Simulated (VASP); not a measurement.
Set up this calculation in VASP 6.6.1, as the native input.

```yaml
Task: single point
Functional: PBE
Dispersion: D3(BJ)
Potentials_or_basis: VASP PAW PBE potentials, release 64 (O, C, H)
Cutoff: 520 eV
k_mesh: 1 × 1 × 1
Occupations: fermi-dirac, width 0.02 eV
Spin: no spin polarisation
Dipole_correction: no
Further_INCAR_settings: LREAL = Auto; ALGO = Normal; EDIFF = 1e-06; NBANDS = 98
```

The structure of H2CO2 lies in POSCAR:

```
H2CO2
1.0
    7.9581140000      0.0000000000      0.0000000000
    0.0000000000      7.9581140000      0.0000000000
    0.0000000000      0.0000000000      7.9581140000
O C H
16 8 16
Direct
    0.5768326516      0.8401362433      0.5994510760
    0.6890200367      1.0135944270      0.4192701939
    0.4375659861      0.1383367969     -0.0328092812
    0.3257681405      0.3066430061      0.1533654833
    0.9933132398      0.2884477403      0.2675508293
    1.0558280517      0.5652972551      0.2801920153
    0.8810001968      0.5454684364      0.8615232202
    0.7238649760      0.3960611773      0.6696561522
   -0.1454239032      0.9415044821      1.0171756776
    0.1119988982      0.9833108699      0.9031788185
    0.3709924236      0.7074540526      0.2007133851
    0.3520055129      0.6079329851     -0.0656436940
    0.2850298450      0.5475417919      0.5764054146
    0.1237102158      0.3547448554      0.7088614212
    0.1184074518      0.8778461832      0.5928414697
    0.2562416170      1.1070964804      0.4877537567
    0.6560348344      0.9788500140      0.5659381105
    0.4473044744      0.2359729956      0.1006394229
    0.9591971163      0.4462615137      0.3126745860
    0.7368454385      0.5042526408      0.7756234706
   -0.0145888837      1.0346546933      0.9679177755
    0.4140553905      0.7007187884      0.0398838217
    0.2540551694      0.3994162436      0.6480429911
    0.1652275904      0.9886638970      0.4698349383
    0.5329906056      0.8134841999      0.4897517176
    0.6879645102      1.0356599566      0.6940589190
    0.3260068906      0.1194252809     -0.0729444187
    0.5813060733      0.2410621411      0.1444689031
    1.1086043754      0.3023329397      0.2127011500
    0.8368817034      0.4570806601      0.3643953831
    0.9760352767      0.4830164534      0.8081940017
    0.6344342391      0.5878151532      0.8252206490
   -0.1180681754      0.8307621630      0.9826951461
   -0.0349705973      1.1702018845      0.9992317275
    0.2736326723      0.6394354240      0.2344148375
    0.5090150757      0.8064850541      0.0290772412
    0.1849558828      0.6174327234      0.5584363330
    0.3672352520      0.3210685346      0.6391087134
    0.1469946271      0.9087580299      0.7010831963
    0.0955502774      0.9474104040      0.3529353814
```

The input as run:

INCAR

```
SYSTEM = H2CO2
  PREC = Accurate
  ENCUT = 520
  EDIFF = 1E-6
  ISMEAR = -1
  SIGMA = 0.02
  LREAL = Auto
  LASPH = .True.
  NELM = 120
  ALGO = Normal
  ISIF = 2
  LWAVE = .False.
  LCHARG = .False.
  GGA = PE
  IVDW = 12
  NBANDS = 98
  GGA_COMPAT = .False.
```

KPOINTS

```
regular mesh
0
Gamma
  1 1 1
  0 0 0
```

Potentials or basis: VASP PAW PBE potentials, release 64 (O, C, H).

Command:

```console
$ cat potpaw_PBE.64/O/POTCAR potpaw_PBE.64/C/POTCAR potpaw_PBE.64/H/POTCAR > POTCAR
$ mpirun -np 1 vasp_gam > vasp.out
```

It gave:

```json
{"Pressure": "1.7 GPa", "Largest force": "4.120 eV/Å", "Band gap on the k mesh": "4.31 eV", "Dispersion energy per atom": "-0.045 eV"}
```

Caveat: the k points lie up to 0.79 Å⁻¹ apart; the atoms stand as in a frame of molecular dynamics.

Run time: 89 s on 1 thread of Intel Xeon 8481C, with other jobs on the host, peak memory 0.52 GiB.
